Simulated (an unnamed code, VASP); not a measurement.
Gd in VASP and in the unnamed code

```
Gd
1.0
     0.00000    2.58483    2.58483
     2.58483    0.00000    2.58483
     2.58483    2.58483    0.00000
Gd
1
Direct
  0.00000 0.00000 0.00000
```

Alike in both runs: task single point; functional r2SCAN; k mesh 14 × 14 × 14; occupations gaussian, width 0.05 eV; collinear spin.

```csv
,VASP,unnamed code
version,VASP 6.6.1,unnamed code
potentials or method,"VASP PAW PBE potentials, release 64 (Gd)","scalar-relativistic, plane waves, PAW"
plane-wave cutoff (eV),520,500
valence electrons in the cell,18,18
```

|  | VASP | unnamed code | unnamed code less VASP |
| --- | --- | --- | --- |
| gap on the k mesh at the Fermi level (eV) | none | none | - |
| pressure (GPa) | -0.1 | 0.0 | +0.07 |
| net moment per atom (μB) | 8.06 | 8.09 | +0.033 |
| size of the moment on the site where the two differ most (μB) | 7.12 | 7.68 | +0.566 |

VASP's potentials were made for PBE, not for r2SCAN. Site moments also hang on the region over which each program counts them. A gap of «none» marks a metal or a gap that the smearing closes. The unnamed code's warnings: given moment on shells, stability check not made.

Spin-orbit coupling is off throughout.
